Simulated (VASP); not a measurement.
The system is Cs2AgBiBr6.

```
Cs Ag Bi Br
1.0
     0.00000    5.61610    5.61610
     5.61610    0.00000    5.61610
     5.61610    5.61610    0.00000
Cs Ag Bi Br
2 1 1 6
Cartesian
  2.8081 2.8081 2.8081
  8.4242 8.4242 8.4242
  5.6161 5.6161 5.6161
  0.0000 0.0000 0.0000
  5.6161 2.8142 5.6161
  8.4180 5.6161 5.6161
  5.6161 8.4180 5.6161
  2.8142 5.6161 5.6161
  5.6161 5.6161 2.8142
  5.6161 5.6161 8.4180
```

```yaml
Program: VASP 6.6.1
Task: relaxation of the atoms
Functional: PBE
Potentials_or_basis: VASP PAW PBE potentials, release 64 (Cs_sv, Ag, Bi_d, Br)
Cutoff: 520 eV
k_mesh: 5 × 5 × 5
Occupations: fermi-dirac, width 0.02 eV
Spin: no spin polarisation
```

At the start: pressure 1.9 GPa; volume 35.43 Å³/atom.

**Question.** How do energy, volume and symmetry change on relaxing?

**Answer.** Over 3 steps the energy falls by 2.7 meV/atom at a fixed cell; space group Fm-3m (No. 225, to 0.1 Å) before and after.

Step by step:
| step | energy change (eV) | largest force (eV/Å) | pressure (GPa) |
| --- | --- | --- | --- |
| 1 | 0.0000 | 0.2958 | 1.86 |
| 2 | -0.0194 | 0.1571 | 1.73 |
| 3 | -0.0271 | 0.0035 | 1.60 |

Final structure:
```xyz
10
Lattice="0.0000 5.6161 5.6161 5.6161 0.0000 5.6161 5.6161 5.6161 0.0000" Properties=species:S:1:pos:R:3 pbc="T T T"
Cs    2.8081    2.8081    2.8081
Cs    8.4242    8.4242    8.4242
Ag    5.6161    5.6161    5.6161
Bi    0.0000    0.0000    0.0000
Br    5.6161    2.8447    5.6161
Br    8.3875    5.6161    5.6161
Br    5.6161    8.3875    5.6161
Br    2.8447    5.6161    5.6161
Br    5.6161    5.6161    2.8447
Br    5.6161    5.6161    8.3875
```

Run time: the PBE relaxation behind this (10 atoms in its input) needed 4.5 min of wall time on 2 MPI ranks of Intel Xeon Platinum 8488C (Sapphire Rapids). Command: `mpirun -np 2 vasp_std > vasp.out`. The host was shared with other jobs, which can slow a run.
